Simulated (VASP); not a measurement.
# W in VASP: single point with r2SCAN+rVV10

Aim: the single point of W with r2SCAN+rVV10.

Everything below comes from runs of VASP 6.6.1. Logs are shortened: lines on timing, memory, paths and dates and some standing lists are left out, and cuts for length are marked.

**1. The cell of the first run**

The cell holds a slab with vacuum, 4 atoms: a = 3.203 Å, b = 3.203 Å, c = 25.282 Å, α = 90.00°, β = 90.00°, γ = 90.00°.

**2. Single point, r2SCAN+rVV10**

The input, POSCAR:

```
W
1.0
    3.2030474779      0.0000000000      0.0000000000
    0.0000000000      3.2030474779      0.0000000000
    0.0000000000      0.0000000000     25.2823324194
W
4
Direct
    0.0000000000      0.5000000000      0.5604405618
    0.5000000000      0.0000000000      0.6183063929
    0.0000000000      0.5000000000      0.6833727308
    0.5000000000      0.0000000000      0.7367852952
```

The input, INCAR.step1:

```
SYSTEM = W
PREC     = Accurate       ! precision mode
ENCUT    = 440            ! plane-wave cutoff, eV
ISMEAR   = 1              ! smearing method
SIGMA    = 0.1            ! smearing width, eV
LREAL    = .False.        ! projectors in reciprocal space
LASPH    = .True.         ! aspherical terms in the spheres
NELM     = 120            ! most SCF steps
LDIPOL   = .True.       
IDIPOL   = 3            
DIPOL    = 0.5 0.5 0.650
NBANDS   = 36             ! bands
GGA      = PE             ! functional
ALGO     = Normal         ! electronic algorithm
EDIFF    = 1E-5           ! SCF threshold, eV
LWAVE    = .True.         ! write WAVECAR
LCHARG   = .False.        ! write CHGCAR
GGA_COMPAT= .False.      
NELMDL   = -8
```

The input, INCAR.step2:

```
SYSTEM = W
PREC     = Accurate       ! precision mode
ENCUT    = 440            ! plane-wave cutoff, eV
EDIFF    = 1E-6           ! SCF threshold, eV
ISMEAR   = 1              ! smearing method
SIGMA    = 0.1            ! smearing width, eV
LREAL    = .False.        ! projectors in reciprocal space
LASPH    = .True.         ! aspherical terms in the spheres
NELM     = 120            ! most SCF steps
ALGO     = Normal         ! electronic algorithm
ISIF     = 2              ! what is computed and relaxed
LWAVE    = .False.        ! write WAVECAR
LCHARG   = .False.        ! write CHGCAR
LDIPOL   = .True.       
IDIPOL   = 3            
DIPOL    = 0.5 0.5 0.650
METAGGA  = R2SCAN         ! meta-GGA
LMIXTAU  = .True.       
LUSE_VDW = .True.       
IVDW_NL  = 2            
BPARAM   = 11.95        
CPARAM   = 0.0093       
NBANDS   = 36             ! bands
ISTART   = 1            
GGA_COMPAT= .False.
```

The input, KPOINTS:

```
regular mesh
0
Gamma
  12 12 1
  0 0 0
```

Potentials or basis: VASP PAW PBE potentials, release 64 (W_sv).

On the command line:

```bash
$ cat potpaw_PBE.64/W_sv/POTCAR > POTCAR
$ cp INCAR.step1 INCAR
$ mpirun -np 1 vasp_std > vasp.out
$ cp INCAR.step2 INCAR
$ mpirun -np 1 vasp_std > vasp.out
```

OUTCAR:

```text
SYSTEM = W
   PREC = Accurate
   ENCUT = 440
   EDIFF = 1E-6
   ISMEAR = 1
   LREAL = .False.
   LASPH = .True.
   NELM = 120
   ISIF = 2
   METAGGA = R2SCAN
   IVDW_NL = 2
   BPARAM = 11.95
   ISTART = 1

 ion  position               nearest neighbor table
   1  0.000  0.500  0.560-   2 2.70   2 2.70   2 2.70   2 2.70   3 3.11
   2  0.500  0.000  0.618-   1 2.70   1 2.70   1 2.70   1 2.70   3 2.80   3 2.80   3 2.80   3 2.80
                             4 3.00
   3  0.000  0.500  0.683-   4 2.64   4 2.64   4 2.64   4 2.64   2 2.80   2 2.80   2 2.80   2 2.80
                             1 3.11
   4  0.500  0.000  0.737-   3 2.64   3 2.64   3 2.64   3 2.64   2 3.00

  LATTYP: Found a simple tetragonal cell.
 ALAT       =     3.2030474779
 C/A-ratio  =     7.8932118846

  Lattice vectors:

 A1 = (   3.2030474779,   0.0000000000,   0.0000000000)
 A2 = (   0.0000000000,   3.2030474779,   0.0000000000)
 A3 = (   0.0000000000,   0.0000000000,  25.2823324194)

Analysis of symmetry for initial positions (statically):
=====================================================================
 Subroutine PRICEL returns:
 Original cell was already a primitive cell.

 Routine SETGRP: Setting up the symmetry group for a
 simple tetragonal supercell.

 Subroutine GETGRP returns: Found  8 space group operations
 (whereof  4 operations were pure point group operations)
 out of a pool of 16 trial point group operations.

The static configuration has the point symmetry C_2v.
 The point group associated with its full space group is C_4v.

Analysis of symmetry for dynamics (positions and initial velocities):
=====================================================================
 Subroutine PRICEL returns:
 Original cell was already a primitive cell.

 Routine SETGRP: Setting up the symmetry group for a
 simple tetragonal supercell.

 Subroutine GETGRP returns: Found  8 space group operations
 (whereof  4 operations were pure point group operations)
 out of a pool of 16 trial point group operations.

The dynamic configuration has the point symmetry C_2v.
 The point group associated with its full space group is C_4v.

 Subroutine INISYM returns: Found  8 space group operations
 (whereof  4 operations are pure point group operations),
 and found     1 'primitive' translations

----------------------------------------------------------------------------------------

                                     Primitive cell

  volume of cell :     259.3844

  direct lattice vectors                    reciprocal lattice vectors
     3.203047478  0.000000000  0.000000000     0.312202678  0.000000000  0.000000000
     0.000000000  3.203047478  0.000000000     0.000000000  0.312202678  0.000000000
     0.000000000  0.000000000 25.282332419     0.000000000  0.000000000  0.039553313

  length of vectors
     3.203047478  3.203047478 25.282332419     0.312202678  0.312202678  0.039553313

  position of ions in fractional coordinates (direct lattice)
     0.000000000  0.500000000  0.560440562
     0.500000000  0.000000000  0.618306393
     0.000000000  0.500000000  0.683372731
     0.500000000  0.000000000  0.736785295

  ion indices of the primitive-cell ions
   primitive index   ion index
                 1           1
                 2           2
                 3           3
                 4           4

----------------------------------------------------------------------------------------

 KPOINTS: regular mesh

Automatic generation of k-mesh.
 Grid dimensions read from file:
 generate k-points for:   12   12    1

 Generating k-lattice:

  Cartesian coordinates                     Fractional coordinates (reciprocal lattice)
     0.026016890  0.000000000  0.000000000     0.083333333  0.000000000  0.000000000
     0.000000000  0.026016890  0.000000000     0.000000000  0.083333333  0.000000000
     0.000000000  0.000000000  0.039553313     0.000000000  0.000000000  1.000000000

  Length of vectors
     0.026016890  0.026016890  0.039553313

  Shift w.r.t. Gamma in fractional coordinates (k-lattice)
     0.000000000  0.000000000  0.000000000

 Subroutine IBZKPT returns following result:
 ===========================================

 Found     28 irreducible k-points:

 Following reciprocal coordinates:
            Coordinates               Weight
  0.000000  0.000000  0.000000      1.000000
  0.083333  0.000000  0.000000      4.000000
  0.166667  0.000000  0.000000      4.000000
  0.250000  0.000000  0.000000      4.000000
  0.333333  0.000000  0.000000      4.000000
  0.416667  0.000000  0.000000      4.000000
[... 16 lines left out ...]
  0.333333  0.333333  0.000000      4.000000
  0.416667  0.333333  0.000000      8.000000
 [... further k-points ...]
   k-points           NKPTS =     28   k-points in BZ     NKDIM =     28   number of bands    NBANDS=     36
   number of dos      NEDOS =    301   number of ions     NIONS =      4
   total plane-waves  NPLWV = 103680
   dimension x,y,z NGX =    24 NGY =   24 NGZ =  180
   dimension x,y,z NGXF=    48 NGYF=   48 NGZF=  360
   ions per type =               4
   NGX,Y,Z   is equivalent  to a cutoff of  12.46, 12.46, 11.84 a.u.
   NGXF,Y,Z  is equivalent  to a cutoff of  24.91, 24.91, 23.67 a.u.
 SYSTEM =  W
   PREC   = accura    normal or accurate (medium, high low for compatibility)
   ISTART =      1    job   : 0-new  1-cont  2-samecut
   ICHARG =      0    charge: 1-file 2-atom 10-const
   ISPIN  =      1    spin polarized calculation?
   LNONCOLLINEAR =      F non collinear calculations
   LSORBIT =      F    spin-orbit coupling
   LASPH  =      T    aspherical Exc in radial PAW
   ENCUT  =  440.0 eV  32.34 Ry    5.69 a.u.   5.48  5.48 43.24*2*pi/ulx,y,z
   NELM   =    120;   NELMIN=  2; NELMDL=  0     # of ELM steps
   EDIFF  = 0.1E-05   stopping-criterion for ELM
   LREAL  =      F    real-space projection
   EDIFFG = 0.1E-04   stopping-criterion for IOM
   NSW    =      0    number of steps for IOM
   IBRION =     -1    ionic relax: 0-MD 1-quasi-New 2-CG
   NFREE  =      0    steps in history (QN), initial steepest desc. (CG)
   ISIF   =      2    stress and relaxation
   ISYM   =      2    0-nonsym 1-usesym 2-fastsym
   POTIM  = 0.5000    time-step for ionic-motion
   TEBEG  =    0.0;   TEEND  =   0.0 temperature during run
   PSTRESS=    0.0 pullay stress
   NELECT =      56.0000    total number of electrons
   NUPDOWN=      -1.0000    fix difference up-down
   EMIN   =  10.00;   EMAX   =-10.00  energy-range for DOS
   EFERMI =   0.00;   METHOD = LEGACY
   ISMEAR =     1;   SIGMA  =   0.10  broadening in eV -4-tet -1-fermi 0-gaus
   EFERMI_NEDOS =   21; number of points for ismear=-14 and -15
   IALGO  =     38    algorithm
   IMIX   =      4    mixing-type and parameters
     AMIX     =   0.40;   BMIX     =  1.00
     AMIX_MAG =   1.60;   BMIX_MAG =  1.00
  volume/ion in A,a.u.               =      64.85       437.60
  Fermi-wavevector in a.u.,A,eV,Ry     =   0.982101  1.855902 13.123127  0.964523
  Thomas-Fermi vector in A             =   2.113158
   LORBIT       =      0    0 simple, 1 ext, 2 COOP (PROOUT), +10 PAW based schemes
   METAGGA = R2SCAN    functional components
   LHFCALC =     F    Hartree Fock is set to
   AEXX    =    0.0000 exact exchange contribution
   IVDW_NL    =     2    kernel type
   BPARAM     =11.9500
   IVDW    =     0    specifies the selected vdW correction
   LEPSILON=     F    determine dielectric tensor
   LRPA    =     F    only Hartree local field effects (RPA)
 non-spin polarized calculation
 Methfessel and Paxton  Order N= 1 SIGMA  =   0.10
  energy-cutoff  :      440.00
  volume of cell :      259.38
 maximum number of plane-waves:      5493
 NGX is ok and might be reduce to    24
   NGX = 11   NGY = 11   NGZ = 87

 dipolmoment           0.000000      0.000000      0.023134 electrons x Angstroem

 number of electron      55.9999989 magnetization

 dipolmoment           0.000000      0.000000     -0.000873 electrons x Angstroem

 Free energy of the ion-electron system (eV)
  ---------------------------------------------------
  ext. energy  EPLUGINS =         0.00000000
  ---------------------------------------------------
  free energy    TOTEN  =      -198.51836914 eV

  energy without entropy =     -198.51758165  energy(sigma->0) =     -198.51810664

 E-fermi :  -0.3062     XC(G=0):  -4.5846

 val. band max:       -0.3929848923   @ k =   0.2500   0.1667   0.0000
 cond. band min:      -0.3050283852   @ k =   0.2500   0.2500   0.0000
 fundamental gap:      0.0879565071
 Fermi energy:        -0.3061941718

 k-point     1 :       0.0000    0.0000    0.0000
  band No.  band energies     occupation
      1     -76.1257      2.00000
      2     -76.0483      2.00000
      3     -75.9452      2.00000
      4     -75.8364      2.00000
      5     -39.9230      2.00000
      6     -39.9230      2.00000
[... 28 lines left out ...]
     35       2.7493      0.00000
     36       3.1939      0.00000

 k-point     2 :       0.0833    0.0000    0.0000
  band No.  band energies     occupation
      1     -76.1215      2.00000
      2     -76.0451      2.00000
      3     -75.9471      2.00000
      4     -75.8397      2.00000
      5     -39.9993      2.00000
      6     -39.9072      2.00000
[... 28 lines left out ...]
     35       2.5188      0.00000
     36       2.6621      0.00000

 k-point     3 :       0.1667    0.0000    0.0000
  band No.  band energies     occupation
      1     -76.1095      2.00000
      2     -76.0359      2.00000
      3     -75.9527      2.00000
      4     -75.8493      2.00000
      5     -40.0833      2.00000
      6     -39.9655      2.00000
[... 28 lines left out ...]
     35       2.4717      0.00000
     36       2.6026      0.00000
[... 742 lines left out ...]
 k-point    23 :       0.3333    0.3333    0.0000
  band No.  band energies     occupation
      1     -76.0389      2.00000
      2     -75.9992      2.00000
      3     -75.9676      2.00000
      4     -75.8995      2.00000
      5     -40.2036      2.00000
      6     -40.1260      2.00000
[... 28 lines left out ...]
     35       2.8765      0.00000
     36       3.2850      0.00000

 k-point    24 :       0.4167    0.3333    0.0000
  band No.  band energies     occupation
      1     -76.0271      2.00000
      2     -76.0047      2.00000
      3     -75.9616      2.00000
      4     -75.9054      2.00000
      5     -40.2353      2.00000
      6     -40.1831      2.00000
[... 28 lines left out ...]
     35       3.1391      0.00000
     36       3.3618      0.00000

 [... further k-points ...]

------------------------ aborting loop because EDIFF is reached ----------------------------------------

 vacuum level on the upper side and lower side of the slab       (xc-potential included)         0.042         0.056

  FORCE on cell =-STRESS in cart. coord.  units (eV):
  Direction    XX          YY          ZZ          XY          YZ          ZX
  --------------------------------------------------------------------------------------
  -------------------------------------------------------------------------------------
  Total       -6.3144874     -6.3144874     -2.2620331      0.0000000      0.0000000      0.0000000
  in kB      -39.0036088    -39.0036088    -13.9722278      0.0000000      0.0000000      0.0000000
  external PRESSURE =     -30.6598151 kB  Pullay stress =       0.0000000 kB

 VOLUME and BASIS-vectors are now :
 -----------------------------------------------------------------------------
  energy-cutoff  :      440.00
  volume of cell :      259.38
      direct lattice vectors                 reciprocal lattice vectors
     3.203047478  0.000000000  0.000000000     0.312202678  0.000000000  0.000000000
     0.000000000  3.203047478  0.000000000     0.000000000  0.312202678  0.000000000
     0.000000000  0.000000000 25.282332419     0.000000000  0.000000000  0.039553313

 POSITION                                       TOTAL-FORCE (eV/Angst)
 -----------------------------------------------------------------------------------
      0.00000      1.60152     14.16924         0.000000      0.000000      1.746092
      1.60152      0.00000     15.63223         0.000000      0.000000     -2.130425
      0.00000      1.60152     17.27726         0.000000      0.000000      0.607658
      1.60152      0.00000     18.62765         0.000000      0.000000     -0.223325
 -----------------------------------------------------------------------------------
    total drift:                                0.000000      0.000000      0.000314

  FREE ENERGIE OF THE ION-ELECTRON SYSTEM (eV)
  ---------------------------------------------------
  free  energy   TOTEN  =      -198.5183691372 eV

  energy  without entropy=     -198.5175816474  energy(sigma->0) =     -198.51810664

 vacuum level on the upper side and lower side of the slab         3.831         3.845
```

Wall time 55 min (1 thread of Oxide Virtual Turin-like, shared host); peak memory 0.76 GiB.

What came out:

| Property | Result |
| --- | --- |
| Free energy | -198.5184 eV |
| Largest force | 2.130 eV/Å |
| Band gap on the k mesh | zero (bands 28 and 29 overlap by 1.72 eV) |

Forces on the atoms (eV/Å):
```
W    0.000  0.000  1.746
W    0.000  0.000 -2.130
W    0.000  0.000  0.608
W    0.000  0.000 -0.223
```

Levels at points of the mesh, in eV from the Fermi level:
| k point | band 24 | band 25 | band 26 | band 27 | band 28 | band 29 | band 30 | band 31 | band 32 | band 33 |
| --- | --- | --- | --- | --- | --- | --- | --- | --- | --- | --- |
| (0.00, 0.00, 0.00) | -0.82 | -0.82 | -0.33 | -0.31 | -0.31 | -0.27 | -0.11 | 0.35 | 0.99 | 0.99 |
| (0.50, 0.00, 0.00) | -2.54 | -1.04 | -0.93 | -0.46 | -0.41 | 0.76 | 1.21 | 1.94 | 2.16 | 2.79 |
| (0.50, 0.50, 0.00) | -2.53 | -1.55 | -1.55 | 1.45 | 1.45 | 1.88 | 2.02 | 2.48 | 2.48 | 2.94 |

Caveat: the PAW data sets were made with another functional, which shifts forces and pressure a little; spin-orbit coupling is left out, which moves the levels of the heavy elements.

The gap in the log of VASP goes by the Fermi energy; the results here count the filled bands.